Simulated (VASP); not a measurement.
## LuMnCdF: single point with PBE

The system is LuMnCdF.

```
CELL_PARAMETERS angstrom
4.10719 0.00000 0.00000
0.00000 4.10719 0.00000
0.00000 0.00000 9.34008
ATOMIC_POSITIONS crystal
Lu 0.25000 0.25000 0.33343
Lu 0.75000 0.75000 0.66657
Mn 0.25000 0.75000 0.00000
Mn 0.75000 0.25000 0.00000
Cd 0.75000 0.75000 0.14440
Cd 0.25000 0.25000 0.85560
F 0.25000 0.75000 0.50000
F 0.75000 0.25000 0.50000
```

| Quantity | Value |
| --- | --- |
| Program | VASP 6.6.1 |
| Task | single point |
| Functional | PBE |
| Potentials or basis | VASP PAW PBE potentials, release 64 (Lu, Mn_sv, Cd_sv_GW, F) |
| Cutoff | 700 eV |
| k mesh | 5 × 5 × 2 |
| Occupations | fermi-dirac, width 0.1 eV |
| Spin | no spin polarisation |
| Dipole correction | no |
| Further INCAR settings | ALGO = Normal; EDIFF = 1e-06; NBANDS = 77 |

| Quantity | Value |
| --- | --- |
| Pressure | -4.6 GPa |
| Largest force | 3.307 eV/Å |
| Band gap on the k mesh | zero (bands 67 and 68 overlap by 0.38 eV) |

Forces in eV/Å, atoms in the order of the input:
```
Lu   0.000  0.000 -0.804
Lu   0.000  0.000  0.804
Mn   0.000  0.000  0.000
Mn   0.000  0.000  0.000
Cd   0.000  0.000  3.307
Cd   0.000  0.000 -3.307
F    0.000  0.000  0.000
F    0.000  0.000  0.000
```

Stress tensor (GPa, compression positive):
```
-3.85  0.00  0.00
 0.00 -3.85  0.00
 0.00  0.00 -6.05
```

Levels at points of the mesh, in eV from the Fermi level:
```
           k point  band 63  band 64  band 65  band 66  band 67  band 68  band 69  band 70  band 71  band 72
(0.00, 0.00, 0.00)    -1.27    -0.18    -0.11     0.04     0.04     0.50     0.55     1.04     1.06     1.20
(0.00, 0.00, 0.50)    -1.27     0.00     0.04     0.04     0.14     0.44     0.45     0.82     1.04     1.18
```

Run time: 10 min on 1 thread of AMD EPYC 7R43 64-Core Processor (Zen 3) (shared host), peak memory 0.43 GiB.

Caveat: the cell stands under tension; spin-orbit coupling is left out, which moves the levels of the heavy elements; the run has no spin polarisation; forces of over 1 eV/Å act on the atoms, so gaps and moduli don't describe the material at rest. With open d or f shells a metallic result of PBE can be an artefact of self-interaction; +U or a hybrid may open a gap.
